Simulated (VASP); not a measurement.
The system is Hg.

```
Hg
1.0
     3.46181    0.00000    0.00000
    -1.73090    2.99802    0.00000
     0.00000    0.00000    5.48755
Hg
2
Cartesian
  1.7309 0.9993 4.1157
  0.0000 1.9987 1.3719
```

- Program: VASP 6.6.1
- Task: relaxation of cell and atoms
- Functional: PBE
- Dispersion: D3(BJ)
- Potentials or basis: VASP PAW PBE potentials, release 64 (Hg)
- Cutoff: 600 eV
- k mesh: 15 × 15 × 8
- Occupations: gaussian, width 0.1 eV
- Spin: no spin polarisation

At the start: pressure -0.9 GPa; volume 28.48 Å³/atom.

Task: Where does the relaxation end?

Result: Over 9 steps the energy falls by 8.1 meV/atom and the volume is 26.07 Å³/atom (-8.5 %); space group P6_3/mmc (No. 194, to 0.1 Å) before and after.

Step by step:
| step | energy change (eV) | largest force (eV/Å) | pressure (GPa) | volume (Å³) |
| --- | --- | --- | --- | --- |
| 1 | 0.0000 | 0.0000 | -0.94 | 56.95 |
| 2 | -0.0069 | 0.0000 | -0.70 | 55.59 |
| 3 | -0.0157 | 0.0000 | -0.18 | 52.69 |
| 4 | -0.0159 | 0.0000 | 0.15 | 51.74 |
| 5 | -0.0161 | 0.0000 | 0.00 | 52.16 |
| 6 | -0.0161 | 0.0000 | 0.01 | 52.07 |
| 7 | -0.0161 | 0.0000 | 0.02 | 52.07 |
| 8 | -0.0161 | 0.0000 | 0.05 | 52.06 |
| 9 | -0.0161 | 0.0000 | -0.03 | 52.13 |

Final structure:
```
CELL_PARAMETERS angstrom
3.36839 0.00000 0.00000
-1.68419 2.91711 0.00000
0.00000 0.00000 5.30536
ATOMIC_POSITIONS crystal
Hg 0.66667 0.33333 0.75000
Hg 0.33333 0.66667 0.25000
```

Time and hardware: the PBE+D3(BJ) cell relaxation behind this (2 atoms in its input) took 10 min (wall time) on one MPI rank of Intel Xeon 6975P-C (Granite Rapids). Launch command: `mpirun -np 1 vasp_std > vasp.out`. The host was shared, so the time is rough.
